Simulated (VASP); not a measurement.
# LuH3 in VASP: a series of runs, part 2 of 2

VASP 6.6.1.

## 5. Single point, PBEsol+D3(BJ)

Contents of INCAR:

```
SYSTEM = LuH3
ALGO = Normal
EDIFF = 1E-7
ENCUT = 520
GGA = PS
ISIF = 2
ISMEAR = -1
IVDW = 12
LASPH = .True.
LCHARG = .False.
LREAL = .False.
LWAVE = .False.
NBANDS = 22
NELM = 100
PREC = Accurate
SIGMA = 0.15
```

Contents of KPOINTS:

```
k-points
0
Gamma
  11 11 11
  0 0 0
```

Contents of POSCAR:

```
LuH3
1.0
   -1.6740810000      1.6740810000      2.7822020000
    1.6740810000     -1.6740810000      2.7822020000
    1.6740810000      1.6740810000     -2.7822020000
Lu H
1 3
Direct
    0.0000000000      0.0000000000      0.0000000000
    0.7500000000      0.2500000000      0.5000000000
    0.2544928442      0.7544928442      0.5000000000
    0.5000000000      0.5000000000      0.0000000000
```

Potentials or basis: VASP PAW PBE potentials, release 64 (Lu, H).

Launch:

```bash
cat potpaw_PBE.64/Lu/POTCAR potpaw_PBE.64/H/POTCAR > POTCAR
mpirun -np 1 vasp_std > vasp.out
```

OUTCAR:

```text
SYSTEM = LuH3
   EDIFF = 1E-7
   ENCUT = 520
   GGA = PS
   ISIF = 2
   ISMEAR = -1
   IVDW = 12
   LASPH = .True.
   LREAL = .False.
   NELM = 100
   PREC = Accurate
 IVDW          = 12

 ion  position               nearest neighbor table
   1  0.000  0.000  0.000-   3 2.16   3 2.16   2 2.18   2 2.18   2 2.18   2 2.18   3 2.19   3 2.19

   2  0.750  0.250  0.500-   1 2.18   1 2.18   1 2.18   1 2.18
   3  0.254  0.754  0.500-   1 2.16   1 2.16   1 2.19   1 2.19
   4  0.500  0.500  0.000-

  LATTYP: Found a body centered tetragonal cell.
 ALAT       =     3.3481620000
[... 801 lines left out ...]
  Direction    XX          YY          ZZ          XY          YZ          ZX
  --------------------------------------------------------------------------------------
  -------------------------------------------------------------------------------------
  Total      -1.13636    -1.10095    -1.29360     0.00000     0.00000     0.00000
  in kB     -58.37476   -56.55592   -66.45199     0.00000     0.00000     0.00000
  external pressure =      -60.46 kB  Pullay stress =        0.00 kB

 VOLUME and BASIS-vectors are now :
 -----------------------------------------------------------------------------
  energy-cutoff  :      520.00
  volume of cell :       31.19
      direct lattice vectors                 reciprocal lattice vectors
    -1.674081000  1.674081000  2.782202000     0.000000000  0.298671331  0.179713766
     1.674081000 -1.674081000  2.782202000     0.298671331  0.000000000  0.179713766
     1.674081000  1.674081000 -2.782202000     0.298671331  0.298671331  0.000000000

 POSITION                                       TOTAL-FORCE (eV/Angst)
 -----------------------------------------------------------------------------------
      0.00000      0.00000      0.00000        -0.000000      0.000000      0.030835
      0.00000      1.67408      1.39110         0.000000     -0.000000      0.023084
      1.67408      0.00000      1.41610         0.000000     -0.000000     -0.089904
      0.00000      0.00000      2.78220         0.000000     -0.000000      0.035985
 -----------------------------------------------------------------------------------
    total drift:                                0.000000      0.000000     -0.000044

  FREE ENERGIE OF THE ION-ELECTRON SYSTEM (eV)
  ---------------------------------------------------
  free  energy   TOTEN  =       -17.7196704883 eV

  energy  without entropy=      -17.7044354903  energy(sigma->0) =      -17.71205299
```

OSZICAR:

```text
N       E                     dE             d eps       ncg     rms          rms(c)
DAV:   1     0.105944624915E+03    0.10594E+03   -0.11163E+04 12564   0.422E+03
DAV:   2    -0.907253886666E+01   -0.11502E+03   -0.11016E+03 10924   0.449E+02
DAV:   3    -0.177128806163E+02   -0.86403E+01   -0.85524E+01 10660   0.784E+01
DAV:   4    -0.179631271740E+02   -0.25025E+00   -0.24960E+00 12172   0.124E+01
DAV:   5    -0.179697882557E+02   -0.66611E-02   -0.66600E-02 11504   0.192E+00    0.791E+00
DAV:   6    -0.172170860659E+02    0.75270E+00   -0.10124E+00 15308   0.350E+01    0.403E+00
DAV:   7    -0.170562337352E+02    0.16085E+00   -0.33813E-01 13800   0.610E+00    0.924E-01
DAV:   8    -0.170540457216E+02    0.21880E-02   -0.44888E-02 14744   0.218E+00    0.251E-01
DAV:   9    -0.170544238176E+02   -0.37810E-03   -0.15847E-03 14900   0.419E-01    0.926E-02
DAV:  10    -0.170545640957E+02   -0.14028E-03   -0.24417E-04 15666   0.129E-01    0.305E-02
DAV:  11    -0.170545633537E+02    0.74200E-06   -0.11009E-05 10394   0.310E-02    0.134E-02
DAV:  12    -0.170545639875E+02   -0.63387E-06   -0.41351E-06 13862   0.269E-02    0.325E-03
DAV:  13    -0.170545637721E+02    0.21540E-06   -0.25777E-07 10006   0.128E-02    0.420E-04
DAV:  14    -0.170545637611E+02    0.11004E-07   -0.31042E-08  5440   0.190E-03
   1 F= -.17719670E+02 E0= -.17712053E+02  d E =-.152350E-01
```

Run time: 99 s. Hardware: 1 thread of Intel Xeon Platinum 8559C (Emerald Rapids), shared host; peak memory 0.29 GiB.

Results:

| Property | Result |
| --- | --- |
| Free energy | -17.7197 eV |
| Pressure | -6.0 GPa |
| Largest force | 0.090 eV/Å |
| Band gap on the k mesh | zero (bands 14 and 15 overlap by 0.13 eV) |
| Dispersion energy per atom | -0.166 eV |

Forces in eV/Å, atoms in the order of the input:
```
Lu   0.000  0.000  0.031
H    0.000  0.000  0.023
H    0.000  0.000 -0.090
H    0.000  0.000  0.036
```

Caveat: the cell stands under tension; the PAW data sets were made with another functional, which shifts forces and pressure a little; spin-orbit coupling is left out, which moves the levels of the heavy elements.

## 6. Single point, PBEsol+D3(BJ)

Contents of INCAR:

```
ALGO = Normal
EDIFF = 1E-7
ENCUT = 520
GGA = PS
ISIF = 2
ISMEAR = -1
IVDW = 12
LASPH = T
LCHARG = F
LREAL = F
LWAVE = F
NBANDS = 22
NELM = 80
PREC = Accurate
SIGMA = 0.15
```

Contents of KPOINTS:

```
k-points
0
Gamma
  11 11 11
```

Changes to POSCAR since step 5:

```diff
@@ -10,3 +10,3 @@
     0.7500000000      0.2500000000      0.5000000000
-    0.2544928442      0.7544928442      0.5000000000
+    0.2589856883      0.7589856883      0.5000000000
     0.5000000000      0.5000000000      0.0000000000
```

Potentials or basis: VASP PAW PBE potentials, release 64 (Lu, H).

Launch:

```bash
cat potpaw_PBE.64/Lu/POTCAR potpaw_PBE.64/H/POTCAR > POTCAR
mpirun -np 1 vasp_std > vasp.out
```

OUTCAR:

```text
EDIFF = 1E-7
   ENCUT = 520
   GGA = PS
   ISIF = 2
   ISMEAR = -1
   IVDW = 12
   LASPH = T
   LREAL = F
   NELM = 80
   PREC = Accurate
 IVDW          = 12

 ion  position               nearest neighbor table
   1  0.000  0.000  0.000-   3 2.15   3 2.15   2 2.18   2 2.18   2 2.18   2 2.18   3 2.21   3 2.21

   2  0.750  0.250  0.500-   1 2.18   1 2.18   1 2.18   1 2.18
   3  0.259  0.759  0.500-   1 2.15   1 2.15   1 2.21   1 2.21
   4  0.500  0.500  0.000-

  LATTYP: Found a body centered tetragonal cell.
 ALAT       =     3.3481620000
 C/A-ratio  =     1.6619279473

  Lattice vectors:

 A1 = (  -1.6740810000,   1.6740810000,   2.7822020000)
 A2 = (   1.6740810000,  -1.6740810000,   2.7822020000)
 A3 = (   1.6740810000,   1.6740810000,  -2.7822020000)

Analysis of symmetry for initial positions (statically):
=====================================================================
 Subroutine PRICEL returns:
 Original cell was already a primitive cell.

 Routine SETGRP: Setting up the symmetry group for a
 body centered tetragonal supercell.

 Subroutine GETGRP returns: Found  4 space group operations
 (whereof  4 operations were pure point group operations)
 out of a pool of 16 trial point group operations.

The static configuration has the point symmetry C_2v.

Analysis of symmetry for dynamics (positions and initial velocities):
=====================================================================
 Subroutine PRICEL returns:
 Original cell was already a primitive cell.

 Routine SETGRP: Setting up the symmetry group for a
 body centered tetragonal supercell.

 Subroutine GETGRP returns: Found  4 space group operations
 (whereof  4 operations were pure point group operations)
 out of a pool of 16 trial point group operations.

The dynamic configuration has the point symmetry C_2v.
[... 117 lines left out ...]
   EFERMI =   0.00;   METHOD = LEGACY
   ISMEAR =    -1;   SIGMA  =   0.15  broadening in eV -4-tet -1-fermi 0-gaus
   EFERMI_NEDOS =   21; number of points for ismear=-14 and -15
   IALGO  =     38    algorithm
   IMIX   =      4    mixing-type and parameters
     AMIX     =   0.40;   BMIX     =  1.00
     AMIX_MAG =   1.60;   BMIX_MAG =  1.00
  volume/ion in A,a.u.               =       7.80        52.62
  Fermi-wavevector in a.u.,A,eV,Ry     =   1.579284  2.984415 33.934819  2.494139
  Thomas-Fermi vector in A             =   2.679687
   LORBIT       =      0    0 simple, 1 ext, 2 COOP (PROOUT), +10 PAW based schemes
   GGA     = PS    functional components
   LHFCALC =     F    Hartree Fock is set to
   AEXX    =    0.0000 exact exchange contribution
   IVDW    =    12    specifies the selected vdW correction
   LEPSILON=     F    determine dielectric tensor
   LRPA    =     F    only Hartree local field effects (RPA)
 non-spin polarized calculation
  energy-cutoff  :      520.00
  volume of cell :       31.19
 maximum number of plane-waves:       862
   NGX = 13   NGY = 13   NGZ = 13

 number of electron      27.9999996 magnetization

 Free energy of the ion-electron system (eV)
  ---------------------------------------------------
  ext. energy  EPLUGINS =         0.00000000
  ---------------------------------------------------
  free energy    TOTEN  =       -17.05119260 eV

  energy without entropy =      -17.03601223  energy(sigma->0) =      -17.04360241

 E-fermi :   3.5220     XC(G=0): -11.7925

 val. band max:        3.5200864389   @ k =  -0.0909   0.0909   0.0000
 cond. band min:       3.6113297771   @ k =  -0.0909   0.0909  -0.0909
 fundamental gap:      0.0912433382
 Fermi energy:         3.5219524853

 k-point     1 :       0.0000    0.0000    0.0000
  band No.  band energies     occupation
      1     -53.0700      2.00000
      2     -23.6300      2.00000
      3     -23.5443      2.00000
      4     -23.5432      2.00000
      5      -7.4153      2.00000
      6      -2.1171      2.00000
[... 589 lines left out ...]
     21      15.3517      0.00000
     22      17.3254      0.00000

 [... further k-points ...]

------------------------ aborting loop because EDIFF is reached ----------------------------------------

 Edisp (eV)   -0.66511

 E8    (eV) :    -0.4351

  FORCE on cell =-STRESS in cart. coord.  units (eV):
  Direction    XX          YY          ZZ          XY          YZ          ZX
  --------------------------------------------------------------------------------------
  -------------------------------------------------------------------------------------
  Total      -1.14570    -1.07425    -1.28983     0.00000     0.00000     0.00000
  in kB     -58.85476   -55.18405   -66.25847     0.00000     0.00000     0.00000
  external pressure =      -60.10 kB  Pullay stress =        0.00 kB

 VOLUME and BASIS-vectors are now :
 -----------------------------------------------------------------------------
  energy-cutoff  :      520.00
  volume of cell :       31.19
      direct lattice vectors                 reciprocal lattice vectors
    -1.674081000  1.674081000  2.782202000     0.000000000  0.298671331  0.179713766
     1.674081000 -1.674081000  2.782202000     0.298671331  0.000000000  0.179713766
     1.674081000  1.674081000 -2.782202000     0.298671331  0.298671331  0.000000000

 POSITION                                       TOTAL-FORCE (eV/Angst)
 -----------------------------------------------------------------------------------
      0.00000      0.00000      0.00000         0.000000     -0.000000      0.061932
      0.00000      1.67408      1.39110        -0.000000      0.000000      0.045998
      1.67408      0.00000      1.44110         0.000000      0.000000     -0.179790
      0.00000      0.00000      2.78220        -0.000000      0.000000      0.071860
 -----------------------------------------------------------------------------------
    total drift:                                0.000000      0.000000     -0.000011

  FREE ENERGIE OF THE ION-ELECTRON SYSTEM (eV)
  ---------------------------------------------------
  free  energy   TOTEN  =       -17.7162995472 eV

  energy  without entropy=      -17.7011191825  energy(sigma->0) =      -17.70870936
```

It took 91 s on 1 thread of Intel Xeon Platinum 8559C (Emerald Rapids), shared host; peak memory 0.29 GiB.

Results:

```
Free energy                : -17.7163 eV
Pressure                   : -6.0 GPa
Largest force              : 0.180 eV/Å
Band gap on the k mesh     : zero (bands 14 and 15 overlap by 0.16 eV)
Dispersion energy per atom : -0.166 eV
```

Forces in eV/Å, atoms in the order of the input:
```
Lu   0.000  0.000  0.062
H    0.000  0.000  0.046
H    0.000  0.000 -0.180
H    0.000  0.000  0.072
```

Stress tensor (GPa, compression positive):
```
-5.89  0.00  0.00
 0.00 -5.52  0.00
 0.00  0.00 -6.63
```

Levels at points of the mesh, in eV from the Fermi level:
| k point | band 10 | band 11 | band 12 | band 13 | band 14 | band 15 | band 16 | band 17 | band 18 | band 19 |
| --- | --- | --- | --- | --- | --- | --- | --- | --- | --- | --- |
| (0.00, 0.00, 0.00) | -5.29 | -5.28 | -5.28 | -0.64 | -0.12 | 0.18 | 1.37 | 1.39 | 4.68 | 4.92 |

Caveat: the cell stands under tension; the PAW data sets were made with another functional, which shifts forces and pressure a little; spin-orbit coupling is left out, which moves the levels of the heavy elements.

## 7. Summary

| cell | gap on the mesh (eV) | pressure (GPa) | largest force (eV/Å) |
| --- | --- | --- | --- |
| as given, atomic positions A | none | -6.1 | - |
| as given, atomic positions B | none | -6.0 | 0.18 |
| as given, atomic positions C | none | -6.1 | 0.09 |
| as given, atomic positions D | none | -6.0 | 0.09 |
| as given, atomic positions E | none | -6.0 | 0.18 |

Alike in all rows: task single point; level PBEsol+D3(BJ); potentials or basis VASP PAW PBE potentials, release 64 (Lu, H); no spin polarisation; k mesh 11 × 11 × 11; cutoff (eV) 520; smearing fermi-dirac 0.15 eV.

Caveats: the cell stands under tension; the PAW data sets were made with another functional, which shifts forces and pressure a little; spin-orbit coupling is left out, which moves the levels of the heavy elements.

Absolute energies hang on the potentials; compare differences alone.

The gap in the log of VASP goes by the Fermi energy; the results here count the filled bands.